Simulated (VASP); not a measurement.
# LiCl (a cell with a defect) in VASP: single point with PBEsol

Aim: the single point of LiCl (a cell with a defect) with PBEsol.

Program: VASP 6.6.1. These are calculated values, not measurements. Logs are shortened: lines on timing, memory, paths and dates and some standing lists are left out, and cuts for length are marked.

### Step 1. The cell of the first run

The cell holds a defect, 62 atoms: a = 10.133 Å, b = 10.133 Å, c = 10.133 Å, α = 90.00°, β = 90.00°, γ = 90.00°.

### Step 2. Single point, PBEsol

INCAR reads:

```
SYSTEM = LiCl
PREC = Accurate ; ENCUT = 650
EDIFF = 1E-6 ; ISMEAR = -1
SIGMA = 0.05 ; LREAL = Auto
LASPH = .TRUE. ; NELM = 120
ALGO = Normal ; ISIF = 2
LWAVE = .FALSE. ; LCHARG = .FALSE.
GGA = PS ; NBANDS = 192
ISYM = 0 ; GGA_COMPAT = .FALSE.
```

KPOINTS reads:

```
Automatic mesh
0
Gamma
  1 1 1
  0.25 0.25 0.25
```

POSCAR reads:

```
LiCl
1.0
   10.1327090000      0.0000000000      0.0000000000
    0.0000000000     10.1327090000      0.0000000000
    0.0000000000      0.0000000000     10.1327090000
Cl Li
31 31
Direct
    0.2465770000      0.0000060000      0.4997840000
    0.2466090000      0.4997650000      0.9999380000
    0.2416140000      0.4997690000      0.4997880000
    0.7495130000      0.9997470000      0.9998680000
    0.7521140000      0.9998390000      0.4998080000
    0.7521160000      0.4996150000      0.9998260000
    0.7583570000      0.4997890000      0.5000560000
    0.0052920000      0.2430730000      0.9999450000
    0.0011690000      0.2463840000      0.4999630000
    0.0053430000      0.7564260000      0.9998180000
    0.0010880000      0.7531650000      0.4997870000
    0.4938780000      0.2421310000      0.9999290000
    0.4983110000      0.2395520000      0.4998660000
    0.4940470000      0.7569870000      0.9996670000
    0.4979770000      0.7601110000      0.4997720000
    0.0053120000      0.9998450000      0.2431660000
    0.0051940000      0.9996640000      0.7563630000
    0.0010450000      0.4997200000      0.2464270000
    0.0010900000      0.4996950000      0.7532320000
    0.4938130000      0.9995950000      0.2422310000
    0.4939600000      0.9996400000      0.7571780000
    0.4983840000      0.4998300000      0.2395380000
    0.4981550000      0.4996940000      0.7602930000
    0.2492440000      0.2435130000      0.2436920000
    0.2490470000      0.2435010000      0.7562100000
    0.2490630000      0.7558730000      0.2436150000
    0.2489700000      0.7560040000      0.7560520000
    0.7501880000      0.2478200000      0.2479950000
    0.7502060000      0.2477500000      0.7519190000
    0.7501750000      0.7517740000      0.2477830000
    0.7500930000      0.7517400000      0.7517170000
    0.9772390000      0.9998150000      0.9996990000
    0.9965150000      0.9994760000      0.5000030000
    0.9968990000      0.4994530000      0.9999470000
    0.9991740000      0.4993820000      0.4997740000
    0.5206800000      0.9994980000      0.9998770000
    0.5020790000      0.9998150000      0.5002220000
    0.5025410000      0.4995670000      0.9999340000
    0.2518940000      0.2730720000      0.9998630000
    0.2554820000      0.2582040000      0.4995590000
    0.2514980000      0.7266230000      0.9995910000
    0.2551140000      0.7411910000      0.4999600000
    0.7477550000      0.2542060000      0.9999370000
    0.7434200000      0.2571910000      0.4998040000
    0.7476300000      0.7453030000      0.9996480000
    0.7427830000      0.7421530000      0.4995680000
    0.2514660000      0.9995080000      0.2729220000
    0.2514690000      0.9997330000      0.7265430000
    0.2559180000      0.5000840000      0.2582360000
    0.2554280000      0.4999030000      0.7410950000
    0.7475720000      0.9999240000      0.2543040000
    0.7475520000      0.9999270000      0.7454310000
    0.7433480000      0.4999210000      0.2576330000
    0.7432710000      0.4996380000      0.7426110000
    0.9995900000      0.2516370000      0.2519830000
    0.9992360000      0.2516340000      0.7481890000
    0.9994220000      0.7480060000      0.2518260000
    0.9987850000      0.7478140000      0.7480260000
    0.4999090000      0.2561870000      0.2561270000
    0.4996080000      0.2561580000      0.7433560000
    0.4997740000      0.7436360000      0.2559500000
    0.4995650000      0.7432800000      0.7433420000
```

Potentials or basis: VASP PAW PBE potentials, release 64 (Cl, Li_sv).

The run is started by

```sh
cat potpaw_PBE.64/Cl/POTCAR potpaw_PBE.64/Li_sv/POTCAR > POTCAR
mpirun -np 1 vasp_std > vasp.out
```

OUTCAR:

```text
SYSTEM = LiCl
   PREC = Accurate
   ENCUT = 650
   EDIFF = 1E-6
   ISMEAR = -1
   LREAL = Auto
   LASPH = .TRUE.
   NELM = 120
   ISIF = 2
   GGA = PS
   ISYM = 0

 ion  position               nearest neighbor table
   1  0.247  0.000  0.500-  48 2.30  47 2.30  33 2.53  37 2.59  40 2.62  42 2.62
   2  0.247  0.500  1.000-  39 2.30  41 2.30  34 2.53  38 2.59  49 2.62  50 2.62
   3  0.242  0.500  0.500-  50 2.45  42 2.45  40 2.45  49 2.45  35 2.46
   4  0.750  1.000  1.000-  32 2.31  36 2.32  51 2.58  52 2.58  45 2.58  43 2.58
   5  0.752  1.000  0.500-  33 2.48  51 2.49  52 2.49  37 2.53  44 2.61  46 2.61
   6  0.752  0.500  1.000-  34 2.48  43 2.49  45 2.49  38 2.53  54 2.61  53 2.61
   7  0.758  0.500  0.500-  35 2.44  46 2.46  53 2.46  54 2.46  44 2.46
   8  0.005  0.243  1.000-  32 2.48  39 2.52  56 2.55  55 2.56  34 2.60  43 2.61
   9  0.001  0.246  0.500-  33 2.50  55 2.51  56 2.52  35 2.56  40 2.58  44 2.61
  10  0.005  0.756  1.000-  32 2.48  41 2.51  58 2.55  57 2.56  34 2.61  45 2.61
  11  0.001  0.753  0.500-  33 2.50  57 2.51  58 2.52  35 2.57  42 2.58  46 2.62
  12  0.494  0.242  1.000-  39 2.47  36 2.47  43 2.58  59 2.60  60 2.60  38 2.61
  13  0.498  0.240  0.500-  37 2.43  40 2.47  60 2.47  59 2.48  44 2.49
  14  0.494  0.757  1.000-  36 2.47  41 2.48  45 2.57  61 2.60  62 2.60  38 2.61
  15  0.498  0.760  0.500-  37 2.43  42 2.47  62 2.47  61 2.48  46 2.49
  16  0.005  1.000  0.243-  32 2.48  47 2.51  55 2.55  57 2.55  33 2.60  51 2.61
  17  0.005  1.000  0.756-  32 2.48  48 2.51  58 2.55  56 2.56  33 2.60  52 2.61
  18  0.001  0.500  0.246-  34 2.50  55 2.51  57 2.52  35 2.57  49 2.59  53 2.61
  19  0.001  0.500  0.753-  34 2.50  56 2.51  58 2.51  35 2.57  50 2.58  54 2.61
  20  0.494  1.000  0.242-  36 2.47  47 2.48  51 2.57  61 2.60  59 2.60  37 2.62
  21  0.494  1.000  0.757-  36 2.47  48 2.48  52 2.57  62 2.60  60 2.60  37 2.60
  22  0.498  0.500  0.240-  38 2.43  49 2.46  59 2.47  61 2.48  53 2.49
[... 23 lines left out ...]
  46  0.743  0.742  0.500-   7 2.46  15 2.49  30 2.55  31 2.56   5 2.61  11 2.62
  47  0.251  1.000  0.273-   1 2.30  20 2.48  26 2.49  24 2.49  16 2.51
  48  0.251  1.000  0.727-   1 2.30  21 2.48  27 2.49  25 2.49  17 2.51
  49  0.256  0.500  0.258-   3 2.45  22 2.46  18 2.59  26 2.60  24 2.60   2 2.62
  50  0.255  0.500  0.741-   3 2.45  23 2.47  19 2.58  27 2.60  25 2.60   2 2.62
  51  0.748  1.000  0.254-   5 2.49  28 2.51  30 2.52  20 2.57   4 2.58  16 2.61
  52  0.748  1.000  0.745-   5 2.49  29 2.51  31 2.52  21 2.57   4 2.58  17 2.61
  53  0.743  0.500  0.258-   7 2.46  22 2.49  30 2.55  28 2.56  18 2.61   6 2.61
  54  0.743  0.500  0.743-   7 2.46  23 2.49  29 2.56  31 2.56   6 2.61  19 2.61
  55  1.000  0.252  0.252-   9 2.51  18 2.51  28 2.53  24 2.53  16 2.55   8 2.56
  56  0.999  0.252  0.748-  19 2.51   9 2.52  29 2.52  25 2.53   8 2.55  17 2.56
  57  0.999  0.748  0.252-  11 2.51  18 2.52  30 2.53  26 2.53  16 2.55  10 2.56
  58  0.999  0.748  0.748-  19 2.51  11 2.52  31 2.52  27 2.54  10 2.55  17 2.55
  59  0.500  0.256  0.256-  22 2.47  13 2.48  28 2.54  24 2.55  12 2.60  20 2.60
  60  0.500  0.256  0.743-  13 2.47  23 2.47  29 2.54  25 2.55  21 2.60  12 2.60
  61  0.500  0.744  0.256-  22 2.48  15 2.48  30 2.54  26 2.55  20 2.60  14 2.60
  62  0.500  0.743  0.743-  15 2.47  23 2.47  31 2.54  27 2.55  14 2.60  21 2.60

IMPORTANT INFORMATION: All symmetrisations will be switched off!
NOSYMM: (Re-)initialisation of all symmetry stuff for point group C_1.

----------------------------------------------------------------------------------------

                                     Primitive cell

  volume of cell :    1040.3434

  direct lattice vectors                    reciprocal lattice vectors
    10.132709000  0.000000000  0.000000000     0.098690291  0.000000000  0.000000000
     0.000000000 10.132709000  0.000000000     0.000000000  0.098690291  0.000000000
     0.000000000  0.000000000 10.132709000     0.000000000  0.000000000  0.098690291

  length of vectors
    10.132709000 10.132709000 10.132709000     0.098690291  0.098690291  0.098690291

  position of ions in fractional coordinates (direct lattice)
     0.246577000  0.000006000  0.499784000
     0.246609000  0.499765000  0.999938000
     0.241614000  0.499769000  0.499788000
     0.749513000  0.999747000  0.999868000
     0.752114000  0.999839000  0.499808000
     0.752116000  0.499615000  0.999826000
[... 54 lines left out ...]
     0.499774000  0.743636000  0.255950000
     0.499565000  0.743280000  0.743342000

  ion indices of the primitive-cell ions
   primitive index   ion index
                 1           1
                 2           2
                 3           3
                 4           4
                 5           5
                 6           6
[... 54 lines left out ...]
                61          61
                62          62

----------------------------------------------------------------------------------------

 KPOINTS: Automatic mesh

Automatic generation of k-mesh.
 Grid dimensions read from file:
 generate k-points for:    1    1    1

 Generating k-lattice:

  Cartesian coordinates                     Fractional coordinates (reciprocal lattice)
     0.098690291  0.000000000  0.000000000     1.000000000  0.000000000  0.000000000
     0.000000000  0.098690291  0.000000000     0.000000000  1.000000000  0.000000000
     0.000000000  0.000000000  0.098690291     0.000000000  0.000000000  1.000000000

  Length of vectors
     0.098690291  0.098690291  0.098690291

  Shift w.r.t. Gamma in fractional coordinates (k-lattice)
     0.250000000  0.250000000  0.250000000

 Subroutine IBZKPT returns following result:
 ===========================================

 Found      4 irreducible k-points:

 Following reciprocal coordinates:
            Coordinates               Weight
  0.250000  0.250000  0.250000      2.000000
 -0.250000  0.250000  0.250000      2.000000
 -0.250000 -0.250000  0.250000      2.000000
  0.250000 -0.250000  0.250000      2.000000
   k-points           NKPTS =      4   k-points in BZ     NKDIM =      4   number of bands    NBANDS=    192
   number of dos      NEDOS =    301   number of ions     NIONS =     62
   total plane-waves  NPLWV = 592704
   dimension x,y,z NGX =    84 NGY =   84 NGZ =   84
   dimension x,y,z NGXF=   168 NGYF=  168 NGZF=  168
   ions per type =              31  31
   NGX,Y,Z   is equivalent  to a cutoff of  13.78, 13.78, 13.78 a.u.
   NGXF,Y,Z  is equivalent  to a cutoff of  27.56, 27.56, 27.56 a.u.
 SYSTEM =  LiCl
   PREC   = accura    normal or accurate (medium, high low for compatibility)
   ISTART =      0    job   : 0-new  1-cont  2-samecut
   ICHARG =      2    charge: 1-file 2-atom 10-const
   ISPIN  =      1    spin polarized calculation?
   LNONCOLLINEAR =      F non collinear calculations
   LSORBIT =      F    spin-orbit coupling
   LASPH  =      T    aspherical Exc in radial PAW
   ENCUT  =  650.0 eV  47.77 Ry    6.91 a.u.  21.06 21.06 21.06*2*pi/ulx,y,z
   NELM   =    120;   NELMIN=  2; NELMDL= -5     # of ELM steps
   EDIFF  = 0.1E-05   stopping-criterion for ELM
   LREAL  =      T    real-space projection
   EDIFFG = 0.1E-04   stopping-criterion for IOM
   NSW    =      0    number of steps for IOM
   IBRION =     -1    ionic relax: 0-MD 1-quasi-New 2-CG
   NFREE  =      0    steps in history (QN), initial steepest desc. (CG)
   ISIF   =      2    stress and relaxation
   ISYM   =      0    0-nonsym 1-usesym 2-fastsym
   POTIM  = 0.5000    time-step for ionic-motion
   TEBEG  =    0.0;   TEEND  =   0.0 temperature during run
   PSTRESS=    0.0 pullay stress
   NELECT =     310.0000    total number of electrons
   NUPDOWN=      -1.0000    fix difference up-down
   EMIN   =  10.00;   EMAX   =-10.00  energy-range for DOS
   EFERMI =   0.00;   METHOD = LEGACY
   ISMEAR =    -1;   SIGMA  =   0.05  broadening in eV -4-tet -1-fermi 0-gaus
   EFERMI_NEDOS =   21; number of points for ismear=-14 and -15
   IALGO  =     38    algorithm
   IMIX   =      4    mixing-type and parameters
     AMIX     =   0.40;   BMIX     =  1.00
     AMIX_MAG =   1.60;   BMIX_MAG =  1.00
  volume/ion in A,a.u.               =      16.78       113.24
  Fermi-wavevector in a.u.,A,eV,Ry     =   1.093461  2.066341 16.267890  1.195656
  Thomas-Fermi vector in A             =   2.229746
   LORBIT       =      0    0 simple, 1 ext, 2 COOP (PROOUT), +10 PAW based schemes
   GGA     = PS    functional components
   LHFCALC =     F    Hartree Fock is set to
   AEXX    =    0.0000 exact exchange contribution
   IVDW    =     0    specifies the selected vdW correction
   LEPSILON=     F    determine dielectric tensor
   LRPA    =     F    only Hartree local field effects (RPA)
 non-spin polarized calculation
  energy-cutoff  :      650.00
  volume of cell :     1040.34
 maximum number of plane-waves:     39213
   NGX = 43   NGY = 43   NGZ = 43

 number of electron     309.9999881 magnetization

 Free energy of the ion-electron system (eV)
  ---------------------------------------------------
  ext. energy  EPLUGINS =         0.00000000
  ---------------------------------------------------
  free energy    TOTEN  =      -235.60100254 eV

  energy without entropy =     -235.60100254  energy(sigma->0) =     -235.60100254

 E-fermi :   1.9650     XC(G=0):  -8.8813

 val. band max:        0.6228133591   @ k =  -0.2500   0.2500   0.2500
 cond. band min:       5.9269476692   @ k =   0.2500  -0.2500   0.2500
 fundamental gap:      5.3041343101
 Fermi energy:         1.9649796442

 k-point     1 :       0.2500    0.2500    0.2500
  band No.  band energies     occupation
      1     -42.3390      2.00000
      2     -42.3337      2.00000
      3     -42.3325      2.00000
      4     -42.3313      2.00000
      5     -42.3282      2.00000
      6     -42.2892      2.00000
[... 669 lines left out ...]
    166       8.3318      0.00000
    167       8.4669      0.00000
 [bands above 167 left out]

------------------------ aborting loop because EDIFF is reached ----------------------------------------

  FORCE on cell =-STRESS in cart. coord.  units (eV):
  Direction    XX          YY          ZZ          XY          YZ          ZX
  --------------------------------------------------------------------------------------
  -------------------------------------------------------------------------------------
  Total       -0.2954444      0.2039712      0.2037134     -0.0015313     -0.0043615      0.0042134
  in kB       -0.4549982      0.3141252      0.3137281     -0.0023583     -0.0067169      0.0064888
  external PRESSURE =       0.0576184 kB  Pullay stress =       0.0000000 kB

 VOLUME and BASIS-vectors are now :
 -----------------------------------------------------------------------------
  energy-cutoff  :      650.00
  volume of cell :     1040.34
      direct lattice vectors                 reciprocal lattice vectors
    10.132709000  0.000000000  0.000000000     0.098690291  0.000000000  0.000000000
     0.000000000 10.132709000  0.000000000     0.000000000  0.098690291  0.000000000
     0.000000000  0.000000000 10.132709000     0.000000000  0.000000000  0.098690291

 POSITION                                       TOTAL-FORCE (eV/Angst)
 -----------------------------------------------------------------------------------
      2.49849      0.00006      5.06417         0.002740     -0.004764      0.000283
      2.49882      5.06397     10.13208         0.003759      0.004025      0.000435
      2.44820      5.06401      5.06421        -0.020194     -0.000376     -0.000351
      7.59460     10.13015     10.13137        -0.001026      0.001011     -0.000308
      7.62095     10.13108      5.06441        -0.005390     -0.002096      0.001321
      7.62097      5.06245     10.13095         0.001544      0.002445     -0.000083
[... 54 lines left out ...]
      5.06406      7.53505      2.59347         0.000438     -0.004215      0.002150
      5.06195      7.53144      7.53207         0.003379     -0.002829     -0.001931
 -----------------------------------------------------------------------------------
    total drift:                                0.003899     -0.008837     -0.000294

  FREE ENERGIE OF THE ION-ELECTRON SYSTEM (eV)
  ---------------------------------------------------
  free  energy   TOTEN  =      -235.6010025407 eV

  energy  without entropy=     -235.6010025406  energy(sigma->0) =     -235.60100254
```

Wall time 61 min (1 thread of AMD EPYC 7R13 (Zen 3), shared host); peak memory 1.4 GiB.

Results:

```
Free energy            : -235.6010 eV
Pressure               : 0.0 GPa
Largest force          : 0.022 eV/Å
Band gap on the k mesh : 5.30 eV
```

Forces in eV/Å, atoms in the order of the input:
```
Cl   0.003 -0.005  0.000
Cl   0.004  0.004  0.000
Cl  -0.020  0.000  0.000
Cl  -0.001  0.001  0.000
Cl  -0.005 -0.002  0.001
Cl   0.002  0.002  0.000
Cl   0.020 -0.001 -0.004
Cl   0.004  0.005 -0.002
Cl   0.004 -0.001 -0.001
Cl   0.002 -0.004 -0.001
Cl   0.001 -0.002  0.000
Cl   0.003  0.006 -0.003
Cl  -0.002 -0.013  0.000
Cl  -0.003  0.001  0.001
Cl   0.000  0.011 -0.002
Cl   0.004 -0.004  0.007
Cl   0.004  0.000 -0.001
Cl   0.004  0.000  0.002
Cl   0.003  0.000  0.002
Cl   0.003 -0.001  0.007
Cl  -0.002  0.002 -0.001
Cl  -0.001  0.001 -0.009
Cl  -0.002 -0.001  0.008
Cl   0.000  0.008  0.004
Cl   0.003  0.005 -0.008
Cl   0.002 -0.001  0.003
Cl  -0.001 -0.003 -0.006
Cl  -0.004 -0.002 -0.003
Cl  -0.007 -0.001  0.000
Cl  -0.004  0.001  0.000
Cl  -0.006  0.000  0.001
Li   0.008 -0.002  0.000
Li   0.009  0.004 -0.002
Li   0.004  0.002 -0.001
Li  -0.008  0.001  0.000
Li   0.005  0.001 -0.002
Li   0.006 -0.001 -0.003
Li   0.002  0.000 -0.002
Li  -0.007 -0.021  0.000
Li  -0.001 -0.003  0.003
Li  -0.002  0.016  0.000
Li   0.000  0.007 -0.002
Li  -0.001 -0.007  0.001
Li  -0.005  0.003  0.002
Li   0.000  0.005  0.002
Li  -0.002  0.000  0.004
Li  -0.003  0.003 -0.016
Li  -0.002  0.000  0.020
Li  -0.006 -0.003 -0.002
Li  -0.002 -0.002  0.008
Li   0.000 -0.001 -0.006
Li   0.000 -0.003  0.005
Li  -0.003 -0.001 -0.001
Li  -0.004  0.002 -0.005
Li  -0.003  0.004  0.000
Li   0.001  0.003 -0.004
Li  -0.003 -0.004  0.001
Li   0.004 -0.002 -0.003
Li  -0.001  0.001  0.003
Li   0.002  0.001 -0.001
Li   0.000 -0.004  0.002
Li   0.003 -0.003 -0.002
```

Caveat: the PAW data sets were made with another functional, which shifts forces and pressure a little.
